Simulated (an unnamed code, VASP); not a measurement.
**Two plane-wave programs on Ga**

```
CELL_PARAMETERS angstrom
0.00000 2.79810 2.79810
2.79810 0.00000 2.79810
2.79810 2.79810 0.00000
ATOMIC_POSITIONS crystal
Ga 0.50000 0.50000 0.50000
Ga 0.75000 0.75000 0.75000
```

Alike in both runs: task relaxation of cell and atoms; functional PBE; k mesh 6 × 6 × 6; occupations gaussian, width 0.1 eV; no spin polarisation.

|  | VASP | unnamed code |
| --- | --- | --- |
| version | VASP 6.6.1 | unnamed code |
| potentials or method | VASP PAW PBE potentials, release 64 (Ga_d), cutoff 600 eV | scalar-relativistic, plane waves, PAW |
| valence electrons in the cell | 26 | 26 |

|  | VASP | unnamed code | unnamed code less VASP |
| --- | --- | --- | --- |
| gap on the k mesh at the Fermi level, each at its own relaxed structure (eV) | none | none | - |
| relaxed volume (Å³/atom) | 25.71 | 25.39 | -0.318 |
| relaxed cell length with the largest relative difference (Å) | 4.174 | 4.157 | -0.0173 |

A gap of «none» marks a metal or a gap that the smearing closes.

Noted on VASP's run: the volume moved by over 15 %.
